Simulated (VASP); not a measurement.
# Si (Fmmm) in VASP: single point with PBEsol

Aim: the single point of Si with PBEsol.

Everything below comes from runs of VASP 6.6.1. Logs are shortened: lines on timing, memory, paths and dates and some standing lists are left out, and cuts for length are marked.

### 1 The cell of the first run

The structure is orthorhombic, space group Fmmm (No. 69). Conventional cell: a = 3.837 Å, b = 10.368 Å, c = 11.244 Å, α = 90.00°, β = 90.00°, γ = 90.00°. Within 3.2 Å of Si (site symmetry m2m) lie 4 Si at 2.42 to 2.73 Å. Within 3.3 Å of Si (site symmetry mm2) lie 4 Si at 2.50 to 2.73 Å.

### 2 Single point, PBEsol

The input, INCAR:

```
SYSTEM = Si
ALGO = Fast
EDIFF = 1E-7
ENCUT = 520
GGA = PS
ISIF = 2
ISMEAR = 0
LASPH = .TRUE.
LCHARG = .FALSE.
LREAL = .FALSE.
LWAVE = .FALSE.
NBANDS = 16
NELM = 60
PREC = Accurate
SIGMA = 0.03
```

The input, KPOINTS:

```
k-points
0
G
  10 10 10
  0 0 0
```

The input, POSCAR:

```
Si
1.0
   -3.9754961203      3.9754961203      1.9186812134
    3.9754961203     -3.9754961203      1.9186812134
    3.6655359916      3.6655359916     -1.9186812134
Si
4
Direct
    0.1787304307      0.1787304307      0.3574608614
    0.8212695693      0.8212695693      0.6425391386
    0.1787304307      0.8212695693      0.0000000000
    0.8212695693      0.1787304307      0.0000000000
```

Potentials or basis: VASP PAW PBE potentials, release 64 (Si).

Command:

```console
> cat potpaw_PBE.64/Si/POTCAR > POTCAR
> mpirun -np 1 vasp_std > vasp.out
```

OUTCAR:

```text
SYSTEM = Si
   EDIFF = 1E-7
   ENCUT = 520
   GGA = PS
   ISIF = 2
   ISMEAR = 0
   LASPH = .TRUE.
   LREAL = .FALSE.
   NELM = 60
   PREC = Accurate

 ion  position               nearest neighbor table
   1  0.179  0.179  0.357-   2 2.42   2 2.42   3 2.73   4 2.73
   2  0.821  0.821  0.643-   1 2.42   1 2.42   4 2.73   3 2.73
   3  0.179  0.821  0.000-   4 2.50   4 2.50   2 2.73   1 2.73
   4  0.821  0.179  0.000-   3 2.50   3 2.50   2 2.73   1 2.73

  LATTYP: Found a face centered orthorhombic cell.
 ALAT       =     3.8373624268
 B/A-ratio  =     2.7017780111
 C/A-ratio  =     2.9302421326

  Lattice vectors:

 A1 = (  -0.3099601287,   7.6410321119,   0.0000000000)
 A2 = (  -3.9754961203,   3.9754961203,   1.9186812134)
 A3 = (   3.6655359916,   3.6655359916,   1.9186812134)

Analysis of symmetry for initial positions (statically):
=====================================================================
 Subroutine PRICEL returns:
 Original cell was already a primitive cell.

 Routine SETGRP: Setting up the symmetry group for a
 face centered orthorhombic supercell.

 Subroutine GETGRP returns: Found  8 space group operations
 (whereof  8 operations were pure point group operations)
 out of a pool of  8 trial point group operations.

The static configuration has the point symmetry D_2h.

Analysis of symmetry for dynamics (positions and initial velocities):
=====================================================================
 Subroutine PRICEL returns:
 Original cell was already a primitive cell.

 Routine SETGRP: Setting up the symmetry group for a
 face centered orthorhombic supercell.

 Subroutine GETGRP returns: Found  8 space group operations
 (whereof  8 operations were pure point group operations)
 out of a pool of  8 trial point group operations.

The dynamic configuration has the point symmetry D_2h.

 Subroutine INISYM returns: Found  8 space group operations
 (whereof  8 operations are pure point group operations),
 and found     1 'primitive' translations

----------------------------------------------------------------------------------------

                                     Primitive cell

  volume of cell :     111.8386

  direct lattice vectors                    reciprocal lattice vectors
    -3.975496120  3.975496120  1.918681213     0.005317617  0.131088083  0.260595661
     3.975496120 -3.975496120  1.918681213     0.131088083  0.005317617  0.260595661
     3.665535992  3.665535992 -1.918681213     0.136405699  0.136405699  0.000000000

  length of vectors
     5.940578794  5.940578794  5.527535238     0.291757538  0.291757538  0.192906790

  position of ions in fractional coordinates (direct lattice)
     0.178730431  0.178730431  0.357460861
     0.821269569  0.821269569  0.642539139
     0.178730431  0.821269569  0.000000000
     0.821269569  0.178730431  0.000000000

  ion indices of the primitive-cell ions
   primitive index   ion index
                 1           1
                 2           2
                 3           3
                 4           4

----------------------------------------------------------------------------------------

 KPOINTS: k-points

Automatic generation of k-mesh.
 Grid dimensions read from file:
 generate k-points for:   10   10   10

 Generating k-lattice:

  Cartesian coordinates                     Fractional coordinates (reciprocal lattice)
     0.000531762  0.013108808  0.026059566     0.100000000  0.000000000  0.000000000
     0.013108808  0.000531762  0.026059566     0.000000000  0.100000000  0.000000000
     0.013640570  0.013640570  0.000000000     0.000000000  0.000000000  0.100000000

  Length of vectors
     0.029175754  0.029175754  0.019290679

  Shift w.r.t. Gamma in fractional coordinates (k-lattice)
     0.000000000  0.000000000  0.000000000

 Subroutine IBZKPT returns following result:
 ===========================================

 Found    171 irreducible k-points:

 Following reciprocal coordinates:
            Coordinates               Weight
  0.000000  0.000000  0.000000      1.000000
  0.100000  0.000000 -0.000000      8.000000
  0.200000  0.000000 -0.000000      8.000000
  0.300000 -0.000000  0.000000      8.000000
  0.400000 -0.000000  0.000000      8.000000
  0.500000  0.000000  0.000000      4.000000
[... 16 lines left out ...]
  0.300000  0.300000 -0.000000      4.000000
  0.400000  0.300000  0.000000      8.000000
 [... further k-points ...]
   k-points           NKPTS =    171   k-points in BZ     NKDIM =    171   number of bands    NBANDS=     16
   number of dos      NEDOS =    301   number of ions     NIONS =      4
   total plane-waves  NPLWV =  96768
   dimension x,y,z NGX =    48 NGY =   48 NGZ =   42
   dimension x,y,z NGXF=    96 NGYF=   96 NGZF=   84
   ions per type =               4
   NGX,Y,Z   is equivalent  to a cutoff of  13.43, 13.43, 12.63 a.u.
   NGXF,Y,Z  is equivalent  to a cutoff of  26.87, 26.87, 25.26 a.u.
 SYSTEM =  Si
   PREC   = accura    normal or accurate (medium, high low for compatibility)
   ISTART =      0    job   : 0-new  1-cont  2-samecut
   ICHARG =      2    charge: 1-file 2-atom 10-const
   ISPIN  =      1    spin polarized calculation?
   LNONCOLLINEAR =      F non collinear calculations
   LSORBIT =      F    spin-orbit coupling
   LASPH  =      T    aspherical Exc in radial PAW
   ENCUT  =  520.0 eV  38.22 Ry    6.18 a.u.  11.05 11.05 10.28*2*pi/ulx,y,z
   NELM   =     60;   NELMIN=  2; NELMDL= -5     # of ELM steps
   EDIFF  = 0.1E-06   stopping-criterion for ELM
   LREAL  =      F    real-space projection
   EDIFFG = 0.1E-05   stopping-criterion for IOM
   NSW    =      0    number of steps for IOM
   IBRION =     -1    ionic relax: 0-MD 1-quasi-New 2-CG
   NFREE  =      0    steps in history (QN), initial steepest desc. (CG)
   ISIF   =      2    stress and relaxation
   ISYM   =      2    0-nonsym 1-usesym 2-fastsym
   POTIM  = 0.5000    time-step for ionic-motion
   TEBEG  =    0.0;   TEEND  =   0.0 temperature during run
   PSTRESS=    0.0 pullay stress
   NELECT =      16.0000    total number of electrons
   NUPDOWN=      -1.0000    fix difference up-down
   EMIN   =  10.00;   EMAX   =-10.00  energy-range for DOS
   EFERMI =   0.00;   METHOD = LEGACY
   ISMEAR =     0;   SIGMA  =   0.03  broadening in eV -4-tet -1-fermi 0-gaus
   EFERMI_NEDOS =   21; number of points for ismear=-14 and -15
   IALGO  =     68    algorithm
   IMIX   =      4    mixing-type and parameters
     AMIX     =   0.40;   BMIX     =  1.00
     AMIX_MAG =   1.60;   BMIX_MAG =  1.00
  volume/ion in A,a.u.               =      27.96       188.68
  Fermi-wavevector in a.u.,A,eV,Ry     =   0.856218  1.618017  9.974554  0.733109
  Thomas-Fermi vector in A             =   1.973086
   LORBIT       =      0    0 simple, 1 ext, 2 COOP (PROOUT), +10 PAW based schemes
   GGA     = PS    functional components
   LHFCALC =     F    Hartree Fock is set to
   AEXX    =    0.0000 exact exchange contribution
   IVDW    =     0    specifies the selected vdW correction
   LEPSILON=     F    determine dielectric tensor
   LRPA    =     F    only Hartree local field effects (RPA)
 non-spin polarized calculation
 RMM-DIIS sequential band-by-band and
 Gauss-broadening in eV      SIGMA  =   0.03
  energy-cutoff  :      520.00
  volume of cell :      111.84
 maximum number of plane-waves:      3035
 NGX is ok and might be reduce to    48

 number of electron      16.0000000 magnetization

 Free energy of the ion-electron system (eV)
  ---------------------------------------------------
  ext. energy  EPLUGINS =         0.00000000
  ---------------------------------------------------
  free energy    TOTEN  =       -20.69841075 eV

  energy without entropy =      -20.69835206  energy(sigma->0) =      -20.69838141

 E-fermi :   2.9978     XC(G=0):  -8.2272

 val. band max:        2.9552117340   @ k =   0.5000   0.5000   0.3000
 cond. band min:       2.9982384845   @ k =  -0.4000   0.4000   0.5000
 fundamental gap:      0.0430267505
 Fermi energy:         2.9977893372

 k-point     1 :       0.0000    0.0000    0.0000
  band No.  band energies     occupation
      1      -7.4131      2.00000
      2      -5.0068      2.00000
      3      -2.3036      2.00000
      4      -1.7202      2.00000
      5       0.1760      2.00000
      6       2.2123      2.00000
[... 8 lines left out ...]
     15       9.5773      0.00000
     16       9.8502      0.00000

 k-point     2 :       0.1000    0.0000   -0.0000
  band No.  band energies     occupation
      1      -7.3085      2.00000
      2      -4.9589      2.00000
      3      -2.2816      2.00000
      4      -1.7373      2.00000
      5       0.2500      2.00000
      6       1.6121      2.00000
[... 8 lines left out ...]
     15       9.0209      0.00000
     16       9.1005      0.00000

 k-point     3 :       0.2000    0.0000   -0.0000
  band No.  band energies     occupation
      1      -6.9988      2.00000
      2      -4.8060      2.00000
      3      -2.3993      2.00000
      4      -1.7543      2.00000
      5       0.3502      2.00000
      6       0.7064      2.00000
[... 8 lines left out ...]
     15       8.2266      0.00000
     16       8.4000      0.00000

 k-point     4 :       0.3000   -0.0000    0.0000
  band No.  band energies     occupation
      1      -6.5002      2.00000
      2      -4.5324      2.00000
      3      -2.9013      2.00000
      4      -1.9935      2.00000
      5      -0.0567      2.00000
      6       0.4251      2.00000
[... 8 lines left out ...]
     15       8.3748      0.00000
     16       8.9243      0.00000
[... 324 lines left out ...]
 k-point    22 :      -0.2000    0.2000    0.0000
  band No.  band energies     occupation
      1      -7.2800      2.00000
      2      -5.3635      2.00000
      3      -2.1497      2.00000
      4      -1.6343      2.00000
      5       0.5055      2.00000
      6       1.8687      2.00000
[... 8 lines left out ...]
     15       7.9800      0.00000
     16       9.7831      0.00000

 k-point    23 :       0.3000    0.3000   -0.0000
  band No.  band energies     occupation
      1      -5.5338      2.00000
      2      -4.7112      2.00000
      3      -3.8582      2.00000
      4      -2.2612      2.00000
      5      -0.4926      2.00000
      6       1.1244      2.00000
[... 8 lines left out ...]
     15       7.5360      0.00000
     16       9.9481      0.00000

 k-point    24 :       0.4000    0.3000    0.0000
  band No.  band energies     occupation
      1      -6.0625      2.00000
      2      -5.2885      2.00000
      3      -3.1658      2.00000
      4      -1.5416      2.00000
      5      -0.2103      2.00000
      6       0.8925      2.00000
[... 8 lines left out ...]
     15       8.6846      0.00000
     16       9.3948      0.00000

 [... further k-points ...]

------------------------ aborting loop because EDIFF is reached ----------------------------------------

  FORCE on cell =-STRESS in cart. coord.  units (eV):
  Direction    XX          YY          ZZ          XY          YZ          ZX
  --------------------------------------------------------------------------------------
  -------------------------------------------------------------------------------------
  Total      -10.8743123    -10.8743123     -2.6784574      2.1662044     -0.0000000      0.0000000
  in kB     -155.7832450   -155.7832450    -38.3710511     31.0326159     -0.0000000      0.0000000
  external PRESSURE =    -116.6458470 kB  Pullay stress =       0.0000000 kB

 VOLUME and BASIS-vectors are now :
 -----------------------------------------------------------------------------
  energy-cutoff  :      520.00
  volume of cell :      111.84
      direct lattice vectors                 reciprocal lattice vectors
    -3.975496120  3.975496120  1.918681213     0.005317617  0.131088083  0.260595661
     3.975496120 -3.975496120  1.918681213     0.131088083  0.005317617  0.260595661
     3.665535992  3.665535992 -1.918681213     0.136405699  0.136405699  0.000000000

 POSITION                                       TOTAL-FORCE (eV/Angst)
 -----------------------------------------------------------------------------------
      1.31029      1.31029      0.00000        -0.401574     -0.401574     -0.000000
      2.35525      2.35525      1.91868         0.401574      0.401574      0.000000
      2.55441     -2.55441      1.91868         0.195959     -0.195959      0.000000
     -2.55441      2.55441      1.91868        -0.195959      0.195959      0.000000
 -----------------------------------------------------------------------------------
    total drift:                               -0.000000     -0.000000     -0.000000

  FREE ENERGIE OF THE ION-ELECTRON SYSTEM (eV)
  ---------------------------------------------------
  free  energy   TOTEN  =       -20.6984107543 eV

  energy  without entropy=      -20.6983520647  energy(sigma->0) =      -20.69838141
```

Wall time 14 min (1 thread of Oxide Virtual Turin-like, shared host); peak memory 0.39 GiB.

What came out:

| Property | Result |
| --- | --- |
| Free energy | -20.6984 eV |
| Pressure | -11.7 GPa |
| Largest force | 0.568 eV/Å |
| Band gap on the k mesh | zero (bands 8 and 9 overlap by 0.26 eV) |

Forces in eV/Å, atoms in the order of the input:
```
Si  -0.402 -0.402  0.000
Si   0.402  0.402  0.000
Si   0.196 -0.196  0.000
Si  -0.196  0.196  0.000
```

Stress tensor (GPa, compression positive):
```
-15.58   3.10   0.00
  3.10 -15.58   0.00
  0.00   0.00  -3.84
```

Caveat: the stress differs along the axes, from -16 to -4 GPa; semilocal functionals underestimate gaps, and a narrow one can read as zero; the PAW data sets were made with another functional, which shifts forces and pressure a little.

The gap in the log of VASP goes by the Fermi energy; the results here count the filled bands.